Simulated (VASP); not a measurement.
Write the native input for VASP 6.6.1 that does the following.

- Task: single point
- Functional: PBE
- Potentials or basis: VASP PAW PBE potentials, release 64 (Si, Sb, Se)
- Cutoff: 500 eV
- k mesh: 3 × 3 × 3
- Occupations: gaussian, width 0.2 eV
- Spin: no spin polarisation
- Dipole correction: no
- Further INCAR settings: ALGO = Normal; EDIFF = 1e-06; NBANDS = 30

The structure of Si2Sb5Se lies in POSCAR:

```
Si2Sb5Se
1.0
   -5.1145616920      5.1145616920      2.6986110446
    5.1145616920     -5.1145616920      2.6986110446
    5.1145616920      5.1145616920     -2.6986110446
Si Sb Se
2 5 1
Direct
    0.0000000000      0.0000000000      0.0000000000
    0.7500000000      0.2500000000      0.5000000000
    0.8889643845      1.1429479032      0.2539835187
    0.8889643845      0.6349808659      0.7460164813
   -0.1429479032      0.1110356155      0.7460164813
    0.3650191341      0.1110356155      0.2539835187
    0.2500000000      0.7500000000      0.5000000000
    0.5000000000      0.5000000000      0.0000000000
```

The cell was generated, and may not be a known phase.

These files were run (other wordings do the same):

INCAR

```
PREC = Accurate
ENCUT = 500
EDIFF = 1E-6
ISMEAR = 0
SIGMA = 0.2
LREAL = False
LASPH = True
NELM = 120
ALGO = Normal
ISIF = 2
LWAVE = False
LCHARG = False
GGA = PE
NBANDS = 30
GGA_COMPAT = False
```

KPOINTS

```
regular mesh
0
Gamma
  3 3 3
```

Potentials or basis: VASP PAW PBE potentials, release 64 (Si, Sb, Se).

Launch:

```console
$ cat potpaw_PBE.64/Si/POTCAR potpaw_PBE.64/Sb/POTCAR potpaw_PBE.64/Se/POTCAR > POTCAR
$ mpirun -np 1 vasp_std > vasp.out
```

Results of the run:

The pressure is 0.4 GPa and the largest force is 0.015 eV/Å. The band gap on the k mesh is zero (an odd number of electrons rules out a gap without spin polarisation).

Caveat: the k points lie up to 0.44 Å⁻¹ apart, too coarse for converged energies and pressures of a metal; spin-orbit coupling is left out, which moves the levels of the heavy elements; an odd number of electrons without spin polarisation forces a metal; a magnetic or distorted state may lie lower.

Wall time 2 min on 1 thread of Intel Xeon 8481C (shared host), peak memory 0.43 GiB.
